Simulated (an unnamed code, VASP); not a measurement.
**WSe2 in VASP and in the unnamed code**

The input INCAR:

```
PREC = Accurate
ENCUT = 400
EDIFF = 1E-6
ISMEAR = 0
SIGMA = 0.04
LREAL = F
LASPH = T
NELM = 120
ALGO = Normal
ISIF = 2
LWAVE = F
LCHARG = T
LDIPOL = T
IDIPOL = 3
DIPOL = 0.5 0.5 0.421
GGA = PS
LELF = T
LVHAR = T
LVACPOTAV = T
NBANDS = 20
GGA_COMPAT = F
NELMDL = -8
```

The input KPOINTS:

```
regular mesh
0
Gamma
  12 12 1
```

File POSCAR:

```
WSe2
1.0
    3.3303547932      0.0000000000      0.0000000000
   -1.6651773966      2.8841718545      0.0000000000
    0.0000000000      0.0000000000     21.5600000000
Se W
2 1
Direct
    0.6666666667      0.3333333333      0.3441657255
    0.6666666667      0.3333333333      0.4975847619
    0.3333333333      0.6666666667      0.4208585808
```

Input for the unnamed code:

```yaml
crystal:
  lattice:
    - [3.3303547932, 0.0, 0.0]
    - [-1.6651773966, 2.8841718545, 0.0]
    - [0.0, 0.0, 21.56]
  atoms:
    - { symbol: Se, position: [0.6666666667, 0.3333333333, 0.3441657255] }
    - { symbol: W, position: [0.3333333333, 0.6666666667, 0.4208585808] }
    - { symbol: Se, position: [0.6666666667, 0.3333333333, 0.4975847619] }
basis:
  ecutwfc: 420
kpoints:
  mp_grid: { grid: [12, 12, 1] }
hamiltonian:
  xc: pbesol
  pseudopotentials: { kind: paw, paw: { folder: soft_1 } }
scf:
  occupations: { method: gaussian, width: 0.04 }
  n_extra_bands: 7
  max_iter: 160
output:
  forces: true
  eigenvalues: true
  write_density: true
  write_potential: true
  elf: true
  volumetric_format: npy
efield:
  axis: 3
  dipole_correction: true
```

Alike in both runs: task single point; functional PBEsol; k mesh 12 × 12 × 1; occupations gaussian, width 0.04 eV; no spin polarisation.

```csv
,VASP,unnamed code
version,VASP 6.6.1,unnamed code
potentials or method,"VASP PAW PBE potentials, release 64 (Se, W_sv), cutoff 400 eV","scalar-relativistic, plane waves, PAW"
valence electrons in the cell,26,46
```

The unnamed code gave:

* gap on the k mesh at the Fermi level (eV): 1.47
* least direct gap on the mesh (eV): 1.47
* rms of the force components (eV/Å): 0.031

Question: What did VASP give for the same quantities?

Answer: gap on the k mesh at the Fermi level (eV): 1.46; least direct gap on the mesh (eV): 1.46; rms of the force components (eV/Å): 0.005.

VASP's potentials were made for PBE, not for PBEsol, and the unnamed code warns of the same on its side. With one functional, cell and mesh, what is left measures potentials, basis and numerics. VASP's potentials hold 26 valence electrons a cell and the unnamed code's 46, so a difference there can come from the potentials and not from the codes.

Spin-orbit coupling is off throughout.

Run times:

|  | VASP | unnamed code |
| --- | --- | --- |
| wall time | not given | 7.7 s |
| run on | 1 core | 2 threads |
| processor | Intel Xeon 6975P-C (Granite Rapids) | Arm Neoverse V2 |
| launch command | `mpirun -np 1 vasp_std > vasp.out` | `dft run input.yaml --threads 2 --pin off --max-ram 5120MiB --backend cpu --events-out ev --progress --plain --runs-dir out` |

Each run was timed once on a host shared with other jobs, which can slow it. A time includes anything else that the run computed. The unnamed code was a development build.
